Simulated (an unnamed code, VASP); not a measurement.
**Two plane-wave programs on SnO2**

```
Sn O
1.0
     4.76022    0.00000    0.00000
     0.00000    4.76022    0.00000
     0.00000    0.00000    3.20057
Sn O
2 4
Direct
  0.00000 0.00000 0.00000
  0.50000 0.50000 0.50000
  0.30601 0.30581 0.00000
  0.19399 0.80580 0.50000
  0.69398 0.69420 0.00000
  0.80601 0.19419 0.50000
```

Change from the starting cell: atom 5 moved 0.30 Å; relaxed back.

Alike in both runs: functional r2SCAN; k mesh 6 × 6 × 8; occupations gaussian, width 0.05 eV; no spin polarisation.

The unnamed code relaxed the structure, and its values are those at the end. VASP's run is a single point on that final structure, the one shown.

|  | VASP | unnamed code |
| --- | --- | --- |
| version | VASP 6.6.1 | unnamed code |
| potentials or method | VASP PAW PBE potentials, release 64 (Sn_d, O) | scalar-relativistic, plane waves, PAW |
| plane-wave cutoff (eV) | 660 | 500 |
| valence electrons in the cell | 52 | 52 |

|  | VASP | unnamed code | unnamed code less VASP |
| --- | --- | --- | --- |
| gap on the k mesh at the Fermi level (eV) | 1.80 | 1.77 | -0.029 |
| least direct gap on the mesh (eV) | 1.80 | 1.77 | -0.029 |
| pressure (GPa) | 0.9 | 0.0 | -0.87 |
| rms of the force components (eV/Å) | 0.013 | 0.000 | -0.0131 |

VASP's potentials were made for PBE, not for r2SCAN. The unnamed code's warnings: stress scf threshold loose.

Cost of the runs:

- unnamed code: 133 s of wall time on 1 thread of an Intel Xeon Platinum 8559C (Emerald Rapids), started by `dft run input.yaml --threads 1 --pin off --max-ram 2560MiB --backend cpu --events-out ev --progress --plain --runs-dir out`.

Each run was timed once on a shared host, so it is rough. The unnamed code's time covers its whole relaxation, of 5 steps. The unnamed code was a development build.
